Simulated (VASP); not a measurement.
A run of VASP 6.6.1:

File INCAR:

```
PREC     = Accurate       # precision mode
ENCUT    = 500            # plane-wave cutoff, eV
EDIFF    = 1E-6           # SCF threshold, eV
ISMEAR   = -1             # smearing method
SIGMA    = 0.15           # smearing width, eV
LREAL    = F              # projectors in reciprocal space
LASPH    = T              # aspherical terms in the spheres
NELM     = 120            # most SCF steps
ALGO     = Normal         # electronic algorithm
ISIF     = 2              # what is computed and relaxed
LWAVE    = F              # write WAVECAR
LCHARG   = F              # write CHGCAR
NBANDS   = 20             # bands
GGA_COMPAT= F
```

KPOINTS

```
regular mesh
0
Gamma
  12 12 12
```

Contents of POSCAR:

```
ZrPb
1.0
    0.0000000000      2.9312000000      2.9312000000
    2.9312000000      0.0000000000      2.9312000000
    2.9312000000      2.9312000000      0.0000000000
Zr Pb
1 1
Direct
    0.0000000000      0.0000000000      0.0000000000
    0.5000000000      0.5000000000      0.5000000000
```

Potentials or basis: VASP PAW LDA potentials, release 64 (Zr_sv, Pb_d).

Command:

```sh
$ cat potpaw_LDA.64/Zr_sv/POTCAR potpaw_LDA.64/Pb_d/POTCAR > POTCAR
$ mpirun -np 1 vasp_std > vasp.out
```

Hardware: 1 thread of Intel Xeon 8481C, with other jobs on the host.

How long does it take, and how much memory?

Wall time 51 s on 1 thread of Intel Xeon 8481C (shared host), peak memory 0.2 GiB. Counts: scf iterations 12, k points 72.
